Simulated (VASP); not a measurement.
# AlC in VASP: single point with PBE

Aim: the single point of AlC with PBE.

All numbers are computed with VASP 6.6.1; they aren't measurements. Logs are shortened: lines on timing, memory, paths and dates and some standing lists are left out, and cuts for length are marked.

## (1) The cell of the first run

The typed cell holds 8 atoms: a = 3.008 Å, b = 5.238 Å, c = 5.237 Å, α = 109.36°, β = 90.13°, γ = 89.87°.

## (2) Single point, PBE

INCAR

```
  PREC = Accurate
  ENCUT = 600
  EDIFF = 1E-6
  ISMEAR = 0
  SIGMA = 0.1
  LREAL = F
  LASPH = T
  NELM = 120
  ALGO = Normal
  ISIF = 2
  LWAVE = F
  LCHARG = F
  GGA = PE
  NBANDS = 24
  GGA_COMPAT = F
```

KPOINTS

```
regular mesh
0
Gamma
  8 4 4
```

POSCAR

```
AlC
1.0
    3.0078183214      0.0071342631      0.0010663615
   -0.0002771956      5.1627499961     -0.8825269395
   -0.0115743891     -0.8783332064      5.1628108947
Al C
4 4
Direct
    0.7501507793      0.2499866029      0.2499771704
    0.2500844129      0.2499592439      0.7499482511
    0.2499029737      0.7500127960      0.2500190266
    0.7498153257      0.7500686082      0.7500836976
    0.2501831748      0.4999364638      0.4999555046
   -0.2501001980      0.5000241073      1.0000113798
   -0.2499871427      0.0000106898      0.4999945503
    0.2499506742      1.0000014880      0.0000104195
```

Potentials or basis: VASP PAW PBE potentials, release 64 (Al, C).

Started as:

```bash
$ cat potpaw_PBE.64/Al/POTCAR potpaw_PBE.64/C/POTCAR > POTCAR
$ mpirun -np 1 vasp_std > vasp.out
```

OUTCAR:

```text
PREC = Accurate
   ENCUT = 600
   EDIFF = 1E-6
   ISMEAR = 0
   LREAL = F
   LASPH = T
   NELM = 120
   ISIF = 2
   GGA = PE

 ion  position               nearest neighbor table
   1  0.750  0.250  0.250-   8 2.13   5 2.13   5 2.13   8 2.13   7 2.14   6 2.14   2 3.02   3 3.02
                             2 3.02   3 3.02   3 3.02   2 3.02   2 3.02   3 3.02   4 3.03   4 3.03
   2  0.250  0.250  0.750-   7 2.13   6 2.13   7 2.13   6 2.13   5 2.14   8 2.14   4 3.02   1 3.02
                             1 3.02   4 3.02   1 3.02   1 3.02   4 3.02   4 3.02   3 3.03   3 3.03
   3  0.250  0.750  0.250-   7 2.13   6 2.13   6 2.13   7 2.13   8 2.14   5 2.14   1 3.02   4 3.02
                             4 3.02   1 3.02   4 3.02   1 3.02   4 3.02   1 3.02   2 3.03   2 3.03
   4  0.750  0.750  0.750-   8 2.13   5 2.13   8 2.13   5 2.14   6 2.14   7 2.14   2 3.02   3 3.02
                             3 3.02   2 3.02   3 3.02   2 3.02   3 3.02   2 3.02   1 3.03   1 3.03
   5  0.250  0.500  0.500-   4 2.13   1 2.13   1 2.13   4 2.14   2 2.14   3 2.14
   6  0.750  0.500  0.000-   2 2.13   3 2.13   3 2.13   2 2.13   4 2.14   1 2.14
   7  0.750  0.000  0.500-   2 2.13   3 2.13   2 2.13   3 2.13   1 2.14   4 2.14
   8  0.250  0.000  0.000-   4 2.13   1 2.13   4 2.13   1 2.13   3 2.14   2 2.14

  LATTYP: Found a triclinic cell.
 ALAT       =     5.2370048236
 B/A-ratio  =     1.1564186937
 C/A-ratio  =     0.5743410733
 COS(alpha) =     0.0000283778
 COS(beta)  =     0.0022584108
 COS(gamma) =     0.5781049542

  Lattice vectors:

 A1 = (  -0.0115743891,  -0.8783332064,   5.1628108947)
 A2 = (  -0.0118515847,   4.2844167897,   4.2802839552)
 A3 = (  -3.0078183214,  -0.0071342631,  -0.0010663615)

Analysis of symmetry for initial positions (statically):
=====================================================================
 Subroutine PRICEL returns:
 Original cell was already a primitive cell.

 Routine SETGRP: Setting up the symmetry group for a
 triclinic supercell.

 Subroutine GETGRP returns: Found  1 space group operations
 (whereof  1 operations were pure point group operations)
 out of a pool of  2 trial point group operations.

The static configuration has the point symmetry C_1 .

Analysis of symmetry for dynamics (positions and initial velocities):
=====================================================================
 Subroutine PRICEL returns:
 Original cell was already a primitive cell.

 Routine SETGRP: Setting up the symmetry group for a
 triclinic supercell.

 Subroutine GETGRP returns: Found  1 space group operations
 (whereof  1 operations were pure point group operations)
 out of a pool of  2 trial point group operations.

The dynamic configuration has the point symmetry C_1 .

 Subroutine INISYM returns: Found  1 space group operations
 (whereof  1 operations are pure point group operations),
 and found     1 'primitive' translations

----------------------------------------------------------------------------------------

                                     Primitive cell

  volume of cell :      77.8399

  direct lattice vectors                    reciprocal lattice vectors
     3.007818321  0.007134263  0.001066361     0.332466261  0.000149612  0.000770802
    -0.000277196  5.162749996 -0.882526940    -0.000485220  0.199496715  0.033938677
    -0.011574389 -0.878333206  5.162810895    -0.000151613  0.034101785  0.199494228

  length of vectors
     3.007826971  5.237637005  5.237004824     0.332467188  0.202363555  0.202387998

  position of ions in fractional coordinates (direct lattice)
     0.750150779  0.249986603  0.249977170
     0.250084413  0.249959244  0.749948251
     0.249902974  0.750012796  0.250019027
     0.749815326  0.750068608  0.750083698
     0.250183175  0.499936464  0.499955505
     0.749899802  0.500024107  0.000011380
     0.750012857  0.000010690  0.499994550
     0.249950674  0.000001488  0.000010420

  ion indices of the primitive-cell ions
   primitive index   ion index
                 1           1
                 2           2
                 3           3
                 4           4
                 5           5
                 6           6
                 7           7
                 8           8

----------------------------------------------------------------------------------------

 KPOINTS: regular mesh

Automatic generation of k-mesh.
 Grid dimensions read from file:
 generate k-points for:    8    4    4

 Generating k-lattice:

  Cartesian coordinates                     Fractional coordinates (reciprocal lattice)
     0.041558283  0.000018702  0.000096350     0.125000000  0.000000000  0.000000000
    -0.000121305  0.049874179  0.008484669     0.000000000  0.250000000  0.000000000
    -0.000037903  0.008525446  0.049873557    -0.000000000  0.000000000  0.250000000

  Length of vectors
     0.041558399  0.050590889  0.050597000

  Shift w.r.t. Gamma in fractional coordinates (k-lattice)
     0.000000000  0.000000000  0.000000000

 Subroutine IBZKPT returns following result:
 ===========================================

 Found     68 irreducible k-points:

 Following reciprocal coordinates:
            Coordinates               Weight
  0.000000  0.000000  0.000000      1.000000
  0.125000  0.000000  0.000000      2.000000
  0.250000  0.000000  0.000000      2.000000
  0.375000  0.000000 -0.000000      2.000000
  0.500000  0.000000  0.000000      1.000000
 -0.000000  0.250000 -0.000000      2.000000
[... 16 lines left out ...]
  0.500000  0.000000  0.250000      2.000000
 -0.375000  0.000000  0.250000      2.000000
 [... further k-points ...]
   k-points           NKPTS =     68   k-points in BZ     NKDIM =     68   number of bands    NBANDS=     24
   number of dos      NEDOS =    301   number of ions     NIONS =      8
   total plane-waves  NPLWV =  42336
   dimension x,y,z NGX =    24 NGY =   42 NGZ =   42
   dimension x,y,z NGXF=    48 NGYF=   84 NGZF=   84
   ions per type =               4   4
   NGX,Y,Z   is equivalent  to a cutoff of  13.27, 13.33, 13.33 a.u.
   NGXF,Y,Z  is equivalent  to a cutoff of  26.53, 26.66, 26.67 a.u.
 SYSTEM =  unknown system
   PREC   = accura    normal or accurate (medium, high low for compatibility)
   ISTART =      0    job   : 0-new  1-cont  2-samecut
   ICHARG =      2    charge: 1-file 2-atom 10-const
   ISPIN  =      1    spin polarized calculation?
   LNONCOLLINEAR =      F non collinear calculations
   LSORBIT =      F    spin-orbit coupling
   LASPH  =      T    aspherical Exc in radial PAW
   ENCUT  =  600.0 eV  44.10 Ry    6.64 a.u.   6.01 10.46 10.46*2*pi/ulx,y,z
   NELM   =    120;   NELMIN=  2; NELMDL= -5     # of ELM steps
   EDIFF  = 0.1E-05   stopping-criterion for ELM
   LREAL  =      F    real-space projection
   EDIFFG = 0.1E-04   stopping-criterion for IOM
   NSW    =      0    number of steps for IOM
   IBRION =     -1    ionic relax: 0-MD 1-quasi-New 2-CG
   NFREE  =      0    steps in history (QN), initial steepest desc. (CG)
   ISIF   =      2    stress and relaxation
   ISYM   =      2    0-nonsym 1-usesym 2-fastsym
   POTIM  = 0.5000    time-step for ionic-motion
   TEBEG  =    0.0;   TEEND  =   0.0 temperature during run
   PSTRESS=    0.0 pullay stress
   NELECT =      28.0000    total number of electrons
   NUPDOWN=      -1.0000    fix difference up-down
   EMIN   =  10.00;   EMAX   =-10.00  energy-range for DOS
   EFERMI =   0.00;   METHOD = LEGACY
   ISMEAR =     0;   SIGMA  =   0.10  broadening in eV -4-tet -1-fermi 0-gaus
   EFERMI_NEDOS =   21; number of points for ismear=-14 and -15
   IALGO  =     38    algorithm
   IMIX   =      4    mixing-type and parameters
     AMIX     =   0.40;   BMIX     =  1.00
     AMIX_MAG =   1.60;   BMIX_MAG =  1.00
  volume/ion in A,a.u.               =       9.73        65.66
  Fermi-wavevector in a.u.,A,eV,Ry     =   1.164287  2.200183 18.443570  1.355564
  Thomas-Fermi vector in A             =   2.300827
   LORBIT       =      0    0 simple, 1 ext, 2 COOP (PROOUT), +10 PAW based schemes
   GGA     = PE    functional components
   LHFCALC =     F    Hartree Fock is set to
   AEXX    =    0.0000 exact exchange contribution
   IVDW    =     0    specifies the selected vdW correction
   LEPSILON=     F    determine dielectric tensor
   LRPA    =     F    only Hartree local field effects (RPA)
 non-spin polarized calculation
 Gauss-broadening in eV      SIGMA  =   0.10
  energy-cutoff  :      600.00
  volume of cell :       77.84
 maximum number of plane-waves:      2624
   NGX = 13   NGY = 21   NGZ = 21

 number of electron      28.0000000 magnetization

 Free energy of the ion-electron system (eV)
  ---------------------------------------------------
  ext. energy  EPLUGINS =         0.00000000
  ---------------------------------------------------
  free energy    TOTEN  =       -48.00987571 eV

  energy without entropy =      -47.99085412  energy(sigma->0) =      -48.00036491

 E-fermi :   8.3316     XC(G=0): -11.6249

 val. band max:        8.3075221044   @ k =   0.2500   0.5000   0.5000
 cond. band min:       8.3536133826   @ k =  -0.0000   0.2500   0.2500
 fundamental gap:      0.0460912782
 Fermi energy:         8.3315914043

 k-point     1 :       0.0000    0.0000    0.0000
  band No.  band energies     occupation
      1      -6.0594      2.00000
      2      -2.2196      2.00000
      3      -2.2184      2.00000
      4      -0.8916      2.00000
      5       0.9986      2.00000
      6       0.9997      2.00000
[... 16 lines left out ...]
     23      17.5640      0.00000
     24      17.6488      0.00000

 k-point     2 :       0.1250    0.0000    0.0000
  band No.  band energies     occupation
      1      -5.8409      2.00000
      2      -2.0534      2.00000
      3      -2.0523      2.00000
      4      -0.8223      2.00000
      5       1.2206      2.00000
      6       1.2218      2.00000
[... 16 lines left out ...]
     23      16.9669      0.00000
     24      18.2580      0.00000
[... 565 lines left out ...]
     23      17.6897      0.00000
     24      17.7094      0.00000

 k-point    24 :      -0.3750    0.0000    0.2500
  band No.  band energies     occupation
      1      -3.8608      2.00000
      2      -1.7606      2.00000
      3      -1.3695      2.00000
      4      -1.0234      2.00000
      5       2.5761      2.00000
      6       3.3303      2.00000
[... 16 lines left out ...]
     23      17.7249      0.00000
     24      18.7150      0.00000

 [... further k-points ...]

------------------------ aborting loop because EDIFF is reached ----------------------------------------

  FORCE on cell =-STRESS in cart. coord.  units (eV):
  Direction    XX          YY          ZZ          XY          YZ          ZX
  --------------------------------------------------------------------------------------
  -------------------------------------------------------------------------------------
  Total       -0.0566983     -0.1270604     -0.1197210     -0.0206254      0.0108327      0.0237311
  in kB       -1.1670195     -2.6152818     -2.4642150     -0.4245330      0.2229683      0.4884565
  external PRESSURE =      -2.0821721 kB  Pullay stress =       0.0000000 kB

 VOLUME and BASIS-vectors are now :
 -----------------------------------------------------------------------------
  energy-cutoff  :      600.00
  volume of cell :       77.84
      direct lattice vectors                 reciprocal lattice vectors
     3.007818321  0.007134263  0.001066361     0.332466261  0.000149612  0.000770802
    -0.000277196  5.162749996 -0.882526940    -0.000485220  0.199496715  0.033938677
    -0.011574389 -0.878333206  5.162810895    -0.000151613  0.034101785  0.199494228

 POSITION                                       TOTAL-FORCE (eV/Angst)
 -----------------------------------------------------------------------------------
      2.25335      1.07641      1.07076        -0.001172      0.000421     -0.000818
      0.74346      0.63356      3.65151        -0.002061      0.002205      0.002389
      0.74856      3.65431      0.62916         0.000903     -0.000946      0.000088
      2.24642      3.21894      3.21138         0.004282     -0.003329     -0.003402
      0.74658      2.14370      2.14024        -0.005604      0.004496      0.003006
      2.25542      2.58684     -0.44043         0.003020     -0.001564     -0.001225
      2.25012     -0.43376      2.58217        -0.000035     -0.001813      0.000736
      0.75181      0.00178      0.00032         0.000667      0.000531     -0.000774
 -----------------------------------------------------------------------------------
    total drift:                               -0.000002     -0.000004     -0.000002

  FREE ENERGIE OF THE ION-ELECTRON SYSTEM (eV)
  ---------------------------------------------------
  free  energy   TOTEN  =       -48.0098757068 eV

  energy  without entropy=      -47.9908541215  energy(sigma->0) =      -48.00036491
```

Run time: 2.2 min. Hardware: 1 thread of Intel Xeon 8481C, shared host; peak memory 0.26 GiB.

Results:

* Free energy: -48.0099 eV
* Pressure: -0.2 GPa
* Largest force: 0.008 eV/Å
* Band gap on the k mesh: zero (bands 14 and 15 overlap by 2.32 eV)

Forces on the atoms (eV/Å):
```
Al  -0.001  0.000 -0.001
Al  -0.002  0.002  0.002
Al   0.001 -0.001  0.000
Al   0.004 -0.003 -0.003
C   -0.006  0.004  0.003
C    0.003 -0.002 -0.001
C    0.000 -0.002  0.001
C    0.001  0.001 -0.001
```

The gap in the log of VASP goes by the Fermi energy; the results here count the filled bands.